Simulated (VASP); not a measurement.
# Al10Cu4S in VASP: single point with PBEsol

Aim: the single point of Al10Cu4S with PBEsol.

Everything below comes from runs of VASP 6.6.1. Logs are shortened: lines on timing, memory, paths and dates and some standing lists are left out, and cuts for length are marked.

### Step 1. The cell of the first run

The cell holds a slab with vacuum, 15 atoms: a = 4.828 Å, b = 4.877 Å, c = 27.476 Å, α = 90.00°, β = 90.00°, γ = 119.67°.

### Step 2. Single point, PBEsol

INCAR reads:

```
SYSTEM = Al10Cu4S
PREC = Accurate
ENCUT = 520
EDIFF = 1E-7
ISMEAR = 0
SIGMA = 0.1
LREAL = Auto
LASPH = .True.
NELM = 60
ALGO = Normal
ISIF = 2
LWAVE = .False.
LCHARG = .True.
LDIPOL = .True.
IDIPOL = 3
DIPOL = 0.5 0.5 0.477
GGA = PS
LELF = .True.
LVHAR = .True.
LVACPOTAV = .True.
NBANDS = 53
```

KPOINTS reads:

```
regular mesh
0
Gamma
  7 7 1
  0 0 0
```

POSCAR reads:

```
Al10Cu4S
1.0
    4.8278486175      0.0000000000      0.0000000000
   -2.4139243087      4.2377626291      0.0000000000
    0.0000000000      0.0000000000     27.4755252581
Al Cu S
10 4 1
Direct
    0.4093199579      0.8186399157      0.3093662422
    0.0906800422      0.1813600843      0.3093662422
    0.7500000000      0.5000000000      0.3585125393
    0.2500000000      0.5000000000      0.4144576744
    0.9092968340      0.8185936679      0.4642219219
    0.5907031660      0.1814063321      0.4642219219
    0.2500000000      0.5000000000      0.5162264143
    0.7500000000      0.5000000000      0.5682157419
    0.4149900839      0.8299801678      0.6189052189
    0.0850099161      0.1700198322      0.6189052189
    0.7500000000      0.0000000000      0.3864851068
    0.2500000000      0.0000000000      0.3864851068
    0.2500000000      0.0000000000      0.5408843458
    0.7500000000      0.0000000000      0.5408843458
    0.7500000000      0.5000000000      0.6523405214
```

Potentials or basis: VASP PAW PBE potentials, release 64 (Al, Cu, S).

Run with:

```sh
$ cat potpaw_PBE.64/Al/POTCAR potpaw_PBE.64/Cu/POTCAR potpaw_PBE.64/S/POTCAR > POTCAR
$ mpirun -np 1 vasp_std > vasp.out
```

OUTCAR:

```text
SYSTEM = Al10Cu4S
   PREC = Accurate
   ENCUT = 520
   EDIFF = 1E-7
   ISMEAR = 0
   LREAL = Auto
   LASPH = .True.
   NELM = 60
   ISIF = 2
   GGA = PS

 ion  position               nearest neighbor table
   1  0.409  0.819  0.309-  11 2.56  12 2.56   2 2.70   2 2.86   2 2.86   3 3.08   3 3.08   4 3.19
                             3 3.19
   2  0.091  0.181  0.309-  12 2.56  11 2.56   1 2.70   1 2.86   1 2.86   3 3.08   3 3.08   4 3.19
                             3 3.19
   3  0.750  0.500  0.359-  11 2.56  11 2.56  12 2.56  12 2.56   4 2.86   4 2.86   1 3.08   2 3.08
                             2 3.08   1 3.08   2 3.19   1 3.19   6 3.20   5 3.20
   4  0.250  0.500  0.414-  12 2.56  12 2.56  11 2.56  11 2.56   7 2.80   3 2.86   3 2.86   5 3.09
                             6 3.09   6 3.09   5 3.09   1 3.19   2 3.19   6 3.19   5 3.19
   5  0.909  0.819  0.464-  13 2.55  14 2.55  12 2.57  11 2.57   6 2.70   6 2.86   6 2.86   4 3.09
                             4 3.09   7 3.11   7 3.11   8 3.16   4 3.19   3 3.20   7 3.22
   6  0.591  0.181  0.464-  13 2.55  14 2.55  12 2.57  11 2.57   5 2.70   5 2.86   5 2.86   4 3.09
                             4 3.09   7 3.11   7 3.11   8 3.16   4 3.19   3 3.20   7 3.22
   7  0.250  0.500  0.516-  13 2.53  13 2.53  14 2.53  14 2.53   4 2.80   8 2.80   8 2.80   5 3.11
                             6 3.11   5 3.11   6 3.11   9 3.15  10 3.15   6 3.22   5 3.22
   8  0.750  0.500  0.568-  15 2.31  14 2.55  14 2.55  13 2.55  13 2.55   7 2.80   7 2.80   9 3.12
                            10 3.12  10 3.12   9 3.12   5 3.16   6 3.16  10 3.16   9 3.16
   9  0.415  0.830  0.619-  13 2.56  14 2.56  10 2.80  10 2.81  10 2.81  15 2.94  15 2.94  15 2.98
                             8 3.12   8 3.12   7 3.15   8 3.16
  10  0.085  0.170  0.619-  13 2.56  14 2.56   9 2.80   9 2.81   9 2.81  15 2.94  15 2.94  15 2.98
                             8 3.12   8 3.12   7 3.15   8 3.16
  11  0.750  0.000  0.386-  12 2.41  12 2.41   1 2.56   2 2.56   3 2.56   3 2.56   4 2.56   4 2.56
                             5 2.57   6 2.57
  12  0.250  0.000  0.386-  11 2.41  11 2.41   2 2.56   1 2.56   3 2.56   3 2.56   4 2.56   4 2.56
                             5 2.57   6 2.57
  13  0.250  0.000  0.541-  14 2.41  14 2.41   7 2.53   7 2.53   5 2.55   6 2.55   8 2.55   8 2.55
                             9 2.56  10 2.56
  14  0.750  0.000  0.541-  13 2.41  13 2.41   7 2.53   7 2.53   5 2.55   6 2.55   8 2.55   8 2.55
                             9 2.56  10 2.56
  15  0.750  0.500  0.652-   8 2.31   9 2.94  10 2.94   9 2.94  10 2.94   9 2.98  10 2.98

  LATTYP: Found a base centered orthorhombic cell.
 ALAT       =     4.8278486175
 B/A-ratio  =     1.7555490923
 C/A-ratio  =     5.6910494580

  Lattice vectors:

 A1 = (   2.4139243087,  -4.2377626291,   0.0000000000)
 A2 = (   2.4139243088,   4.2377626291,   0.0000000000)
 A3 = (   0.0000000000,   0.0000000000,  27.4755252581)

Analysis of symmetry for initial positions (statically):
=====================================================================
 Subroutine PRICEL returns:
 Original cell was already a primitive cell.

 Routine SETGRP: Setting up the symmetry group for a
 base centered orthorhombic supercell.

 Subroutine GETGRP returns: Found  4 space group operations
 (whereof  2 operations were pure point group operations)
 out of a pool of  8 trial point group operations.

The static configuration has the point symmetry C_1h.
 The point group associated with its full space group is C_2v.

Analysis of symmetry for dynamics (positions and initial velocities):
=====================================================================
 Subroutine PRICEL returns:
 Original cell was already a primitive cell.

 Routine SETGRP: Setting up the symmetry group for a
 base centered orthorhombic supercell.

 Subroutine GETGRP returns: Found  4 space group operations
 (whereof  2 operations were pure point group operations)
 out of a pool of  8 trial point group operations.

The dynamic configuration has the point symmetry C_1h.
 The point group associated with its full space group is C_2v.

 Subroutine INISYM returns: Found  4 space group operations
 (whereof  2 operations are pure point group operations),
 and found     1 'primitive' translations

----------------------------------------------------------------------------------------

                                     Primitive cell

  volume of cell :     562.1294

  direct lattice vectors                    reciprocal lattice vectors
[... 72 lines left out ...]
  0.285714 -0.000000  0.000000      4.000000
  0.428571 -0.000000  0.000000      4.000000
  0.000000  0.142857  0.000000      2.000000
  0.142857  0.142857  0.000000      4.000000
[... 8 lines left out ...]
  0.000000  0.428571  0.000000      2.000000
  0.142857  0.428571  0.000000      2.000000
   k-points           NKPTS =     16   k-points in BZ     NKDIM =     16   number of bands    NBANDS=     53
   number of dos      NEDOS =    301   number of ions     NIONS =     15
   total plane-waves  NPLWV = 272160
   dimension x,y,z NGX =    36 NGY =   36 NGZ =  210
   dimension x,y,z NGXF=    72 NGYF=   72 NGZF=  420
   ions per type =              10   4   1
   NGX,Y,Z   is equivalent  to a cutoff of  12.40, 12.27, 12.71 a.u.
   NGXF,Y,Z  is equivalent  to a cutoff of  24.79, 24.54, 25.41 a.u.
 SYSTEM =  Al10Cu4S
   PREC   = accura    normal or accurate (medium, high low for compatibility)
   ISTART =      0    job   : 0-new  1-cont  2-samecut
   ICHARG =      2    charge: 1-file 2-atom 10-const
   ISPIN  =      1    spin polarized calculation?
   LNONCOLLINEAR =      F non collinear calculations
   LSORBIT =      F    spin-orbit coupling
   LASPH  =      T    aspherical Exc in radial PAW
   ENCUT  =  520.0 eV  38.22 Ry    6.18 a.u.   8.98  9.07 51.09*2*pi/ulx,y,z
   NELM   =     60;   NELMIN=  2; NELMDL= -5     # of ELM steps
   EDIFF  = 0.1E-06   stopping-criterion for ELM
   LREAL  =      T    real-space projection
   EDIFFG = 0.1E-05   stopping-criterion for IOM
   NSW    =      0    number of steps for IOM
   IBRION =     -1    ionic relax: 0-MD 1-quasi-New 2-CG
   NFREE  =      0    steps in history (QN), initial steepest desc. (CG)
   ISIF   =      2    stress and relaxation
   ISYM   =      2    0-nonsym 1-usesym 2-fastsym
   POTIM  = 0.5000    time-step for ionic-motion
   TEBEG  =    0.0;   TEEND  =   0.0 temperature during run
   PSTRESS=    0.0 pullay stress
   NELECT =      80.0000    total number of electrons
   NUPDOWN=      -1.0000    fix difference up-down
   EMIN   =  10.00;   EMAX   =-10.00  energy-range for DOS
   EFERMI =   0.00;   METHOD = LEGACY
   ISMEAR =     0;   SIGMA  =   0.10  broadening in eV -4-tet -1-fermi 0-gaus
   EFERMI_NEDOS =   21; number of points for ismear=-14 and -15
   IALGO  =     38    algorithm
   IMIX   =      4    mixing-type and parameters
     AMIX     =   0.40;   BMIX     =  1.00
     AMIX_MAG =   1.60;   BMIX_MAG =  1.00
  volume/ion in A,a.u.               =      37.48       252.90
  Fermi-wavevector in a.u.,A,eV,Ry     =   0.854724  1.615195  9.939786  0.730554
  Thomas-Fermi vector in A             =   1.971364
   LORBIT       =      0    0 simple, 1 ext, 2 COOP (PROOUT), +10 PAW based schemes
   GGA     = PS    functional components
   LHFCALC =     F    Hartree Fock is set to
   AEXX    =    0.0000 exact exchange contribution
   IVDW    =     0    specifies the selected vdW correction
   LEPSILON=     F    determine dielectric tensor
   LRPA    =     F    only Hartree local field effects (RPA)
 non-spin polarized calculation
 Gauss-broadening in eV      SIGMA  =   0.10
  energy-cutoff  :      520.00
  volume of cell :      562.13
 maximum number of plane-waves:     15191
   NGX = 17   NGY = 19   NGZ =103

 dipolmoment           0.000000      0.000000     -0.373618 electrons x Angstroem

 number of electron      80.0000041 magnetization

 dipolmoment           0.000000      0.000000      0.025175 electrons x Angstroem

 Free energy of the ion-electron system (eV)
  ---------------------------------------------------
  ext. energy  EPLUGINS =         0.00000000
  ---------------------------------------------------
  free energy    TOTEN  =       -62.82276336 eV

  energy without entropy =      -62.80336269  energy(sigma->0) =      -62.81306302

 E-fermi :   0.4525     XC(G=0):  -4.9906

 val. band max:        0.4461115199   @ k =  -0.4286   0.1429   0.0000
 cond. band min:       0.4562067726   @ k =   0.0000   0.4286   0.0000
 fundamental gap:      0.0100952527
 Fermi energy:         0.4524731397

 k-point     1 :       0.0000    0.0000    0.0000
  band No.  band energies     occupation
      1     -12.7830      2.00000
      2     -10.1188      2.00000
      3      -9.1410      2.00000
      4      -7.3931      2.00000
      5      -5.7265      2.00000
      6      -4.9794      2.00000
[... 869 lines left out ...]
     51       4.2237      0.00000
     52       4.7023      0.00000
 [bands above 52 left out]

------------------------ aborting loop because EDIFF is reached ----------------------------------------

 vacuum level on the upper side and lower side of the slab       (xc-potential included)        -0.013        -0.185

  FORCE on cell =-STRESS in cart. coord.  units (eV):
  Direction    XX          YY          ZZ          XY          YZ          ZX
  --------------------------------------------------------------------------------------
  -------------------------------------------------------------------------------------
  Total       -3.0643636     -6.4647006      0.7106659     -0.0000000      0.0000000      0.0000000
  in kB       -8.7340284    -18.4256460      2.0255353     -0.0000000      0.0000000      0.0000000
  external PRESSURE =      -8.3780464 kB  Pullay stress =       0.0000000 kB

 VOLUME and BASIS-vectors are now :
 -----------------------------------------------------------------------------
  energy-cutoff  :      520.00
  volume of cell :      562.13
      direct lattice vectors                 reciprocal lattice vectors
     4.827848617  0.000000000  0.000000000     0.207131598  0.117986788  0.000000000
    -2.413924309  4.237762629  0.000000000     0.000000000  0.235973576  0.000000000
     0.000000000  0.000000000 27.475525258     0.000000000  0.000000000  0.036396028

 POSITION                                       TOTAL-FORCE (eV/Angst)
 -----------------------------------------------------------------------------------
      0.00000      3.46920      8.50000         0.000000      0.040743     -0.063543
      0.00000      0.76856      8.50000        -0.000000     -0.040743     -0.063543
      2.41392      2.11888      9.85032         0.000000     -0.000000     -0.261160
      0.00000      2.11888     11.38744         0.000000     -0.000000     -0.001791
      2.41392      3.46901     12.75474        -0.000000     -0.003167     -0.007726
      2.41392      0.76876     12.75474         0.000000      0.003167     -0.007726
      0.00000      2.11888     14.18359        -0.000000     -0.000000     -0.007679
      2.41392      2.11888     15.61203         0.000000     -0.000000      0.016844
      0.00000      3.51726     17.00475         0.000000      0.001171      0.003845
      0.00000      0.72050     17.00475        -0.000000     -0.001171      0.003845
      3.62089      0.00000     10.61888         0.000000     -0.000000      0.177533
      1.20696      0.00000     10.61888         0.000000     -0.000000      0.177533
      1.20696      0.00000     14.86108         0.000000      0.000000      0.004743
      3.62089      0.00000     14.86108         0.000000      0.000000      0.004743
      2.41392      2.11888     17.92340         0.000000     -0.000000      0.024084
 -----------------------------------------------------------------------------------
    total drift:                               -0.000000     -0.000001      0.003499

  FREE ENERGIE OF THE ION-ELECTRON SYSTEM (eV)
  ---------------------------------------------------
  free  energy   TOTEN  =       -62.8227633571 eV

  energy  without entropy=      -62.8033626865  energy(sigma->0) =      -62.81306302

 vacuum level on the upper side and lower side of the slab         5.206         4.983
```

Run time: 33 min. Hardware: 1 thread of Intel Xeon 8259CL, shared host; peak memory 0.75 GiB.

What came out:

```yaml
Free_energy: -62.8228 eV
Largest_force: 0.261 eV/Å
Band_gap_on_the_k_mesh: zero (bands 40 and 41 overlap by 0.94 eV)
Work_function_of_the_upper_face: 4.75 eV
Work_function_of_the_lower_face: 4.53 eV
```

Forces in eV/Å, atoms in the order of the input:
```
Al   0.000  0.041 -0.064
Al   0.000 -0.041 -0.064
Al   0.000  0.000 -0.261
Al   0.000  0.000 -0.002
Al   0.000 -0.003 -0.008
Al   0.000  0.003 -0.008
Al   0.000  0.000 -0.008
Al   0.000  0.000  0.017
Al   0.000  0.001  0.004
Al   0.000 -0.001  0.004
Cu   0.000  0.000  0.178
Cu   0.000  0.000  0.178
Cu   0.000  0.000  0.005
Cu   0.000  0.000  0.005
S    0.000  0.000  0.024
```

Caveat: the PAW data sets were made with another functional, which shifts forces and pressure a little. With open d or f shells a metallic result of PBEsol can be an artefact of self-interaction; +U or a hybrid may open a gap.
